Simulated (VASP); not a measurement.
Write the native input for VASP 6.6.1 that does the following.

```yaml
Task: single point
Functional: r2SCAN
Potentials_or_basis: VASP PAW PBE potentials, release 64 (Pb_d)
Cutoff: 550 eV
k_mesh: 14 × 14 × 14
Occupations: gaussian, width 0.05 eV
Spin: no spin polarisation
Dipole_correction: no
Further_INCAR_settings: ALGO = Normal; EDIFF = 1e-06; NBANDS = 13
```

Pb:

```
Pb
1.0
    -1.99882    1.99882    1.99882
     1.99882   -1.99882    1.99882
     1.99882    1.99882   -1.99882
Pb
1
Direct
  0.00000 0.00000 0.00000
```

This isn't the form of Pb at room conditions, which is fcc.

One way to write it, as run:

POSCAR

```
Pb
1.0
   -1.9988189641      1.9988189641      1.9988189641
    1.9988189641     -1.9988189641      1.9988189641
    1.9988189641      1.9988189641     -1.9988189641
Pb
1
Direct
    0.0000000000      0.0000000000      0.0000000000
```

INCAR.step1

```
SYSTEM = Pb
  ALGO = Normal
  EDIFF = 1E-5
  ENCUT = 550
  GGA = PE
  GGA_COMPAT = .FALSE.
  ISMEAR = 0
  LASPH = .TRUE.
  LCHARG = .FALSE.
  LREAL = .FALSE.
  LWAVE = .TRUE.
  NBANDS = 13
  NELM = 120
  PREC = Accurate
  SIGMA = 0.05
```

INCAR.step2

```
SYSTEM = Pb
  ALGO = Normal
  EDIFF = 1E-6
  ENCUT = 550
  GGA_COMPAT = .FALSE.
  ISIF = 2
  ISMEAR = 0
  ISTART = 1
  LASPH = .TRUE.
  LCHARG = .FALSE.
  LMIXTAU = .TRUE.
  LREAL = .FALSE.
  LWAVE = .FALSE.
  METAGGA = R2SCAN
  NBANDS = 13
  NELM = 120
  PREC = Accurate
  SIGMA = 0.05
```

KPOINTS

```
k-points
0
G
  14 14 14
  0 0 0
```

Potentials or basis: VASP PAW PBE potentials, release 64 (Pb_d).

Run with:

```console
$ cat potpaw_PBE.64/Pb_d/POTCAR > POTCAR
$ cp INCAR.step1 INCAR
$ mpirun -np 1 vasp_std > vasp.out
$ cp INCAR.step2 INCAR
$ mpirun -np 1 vasp_std > vasp.out
```

Results of the run:

```json
{"Pressure": "-1.3 GPa", "Band gap on the k mesh": "zero (bands 7 and 8 overlap by 9.43 eV)"}
```

Caveat: the PAW data sets were made with another functional, which shifts forces and pressure a little; spin-orbit coupling is left out, which moves the levels of the heavy elements.

It took 4.2 min on 1 thread of Intel Xeon 8259CL (shared host), peak memory 0.19 GiB.
